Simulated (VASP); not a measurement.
Set up this calculation in VASP 6.6.1, as the native input.

```yaml
Task: relaxation of the atoms
Functional: PBE
Dispersion: D3(BJ)
Potentials_or_basis: VASP PAW PBE potentials, release 64 (C, O, H)
Cutoff: 520 eV
k_mesh: 1 × 1 × 1
Occupations: gaussian, width 0.005 eV
Spin: no spin polarisation
Dipole_correction: no
Further_INCAR_settings: ALGO = Normal; EDIFF = 1e-06; ISYM = 0; IBRION = 2; EDIFFG = -0.01; NSW = 100
```

The structure of COH2 lies in POSCAR:

```
H2CO
1.0
   14.0000000000      0.0000000000      0.0000000000
    0.0000000000     14.5000000000      0.0000000000
    0.0000000000      0.0000000000     15.0000000000
C O H
1 1 2
Direct
    0.4832097365      0.4925620540      0.5004179470
    0.5669451478      0.4783449071      0.4989515802
    0.4330548522      0.4355374112      0.5010484198
    0.4559361684      0.5644625888      0.4995831568
```

These files were run (other wordings do the same):

INCAR

```
PREC = Accurate ; ENCUT = 520
EDIFF = 1E-6 ; ISMEAR = 0
SIGMA = 0.005 ; LREAL = F
LASPH = T ; NELM = 80
ALGO = Normal ; ISIF = 2
LWAVE = F ; LCHARG = F
GGA = PE ; IVDW = 12
IBRION = 2 ; NSW = 100
EDIFFG = -0.01 ; ISYM = 0
```

KPOINTS

```
Automatic mesh
0
Gamma
  1 1 1
```

Potentials or basis: VASP PAW PBE potentials, release 64 (C, O, H).

The run is started by

```sh
$ cat potpaw_PBE.64/C/POTCAR potpaw_PBE.64/O/POTCAR potpaw_PBE.64/H/POTCAR > POTCAR
$ mpirun -np 1 vasp_gam > vasp.out
```

Results of the run:

- Energy gained by relaxing: 13.7 meV/atom
- Ionic steps: 16
- Largest force after relaxing: 0.007 eV/Å
- Gap between the frontier levels: 3.52 eV
- Dispersion energy per atom: -0.007 eV

Wall time 25 min on 1 thread of AMD EPYC 7R43 64-Core Processor (Zen 3), with other jobs on the host, peak memory 1.8 GiB.
